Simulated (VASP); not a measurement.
Set up this calculation in VASP 6.6.1, as the native input.

* Task: single point
* Functional: PBEsol
* Potentials or basis: VASP PAW PBE potentials, release 64 (Ga_d, Se)
* Cutoff: 520 eV
* k mesh: 6 × 6 × 6
* Occupations: gaussian, width 0.1 eV
* Spin: no spin polarisation
* Dipole correction: no
* Further INCAR settings: ALGO = Normal; EDIFF = 1e-07; NBANDS = 30

The structure of Ga3Se lies in POSCAR:

```
Ga3Se
1.0
    4.4921562862      0.0332198320      0.0170783779
    0.0332198320      4.4473301039     -0.0215879250
    0.0170783779     -0.0215879250      4.3876386072
Ga Se
3 1
Direct
   -0.0173132060      0.5036213346      0.4980342700
    0.5069960751      0.0016751679      0.5053841053
    0.5018340662      0.5098205774     -0.0060969037
    0.0164057925      0.0105678324      0.0090031242
```

This cell differs from its parent crystal: atoms moved at random and the cell strained at random.

One way to write it, as run:

INCAR

```
SYSTEM = Ga3Se
PREC = Accurate
ENCUT = 520
EDIFF = 1E-7
ISMEAR = 0
SIGMA = 0.1
LREAL = .FALSE.
LASPH = .TRUE.
NELM = 80
ALGO = Normal
ISIF = 2
LWAVE = .FALSE.
LCHARG = .FALSE.
GGA = PS
NBANDS = 30
```

KPOINTS

```
Automatic mesh
0
G
  6 6 6
  0 0 0
```

Potentials or basis: VASP PAW PBE potentials, release 64 (Ga_d, Se).

The run is started by

```console
$ cat potpaw_PBE.64/Ga_d/POTCAR potpaw_PBE.64/Se/POTCAR > POTCAR
$ mpirun -np 1 vasp_std > vasp.out
```

Results of the run:

```yaml
Pressure: -3.7 GPa
Largest_force: 0.104 eV/Å
```

Caveat: the cell differs from its parent crystal (atoms moved at random and the cell strained at random); the PAW data sets were made with another functional, which shifts forces and pressure a little.

It took 110 s on 1 thread of Intel(R) Xeon(R) 6975P-C (Granite Rapids), with other jobs on the host, peak memory 0.37 GiB.
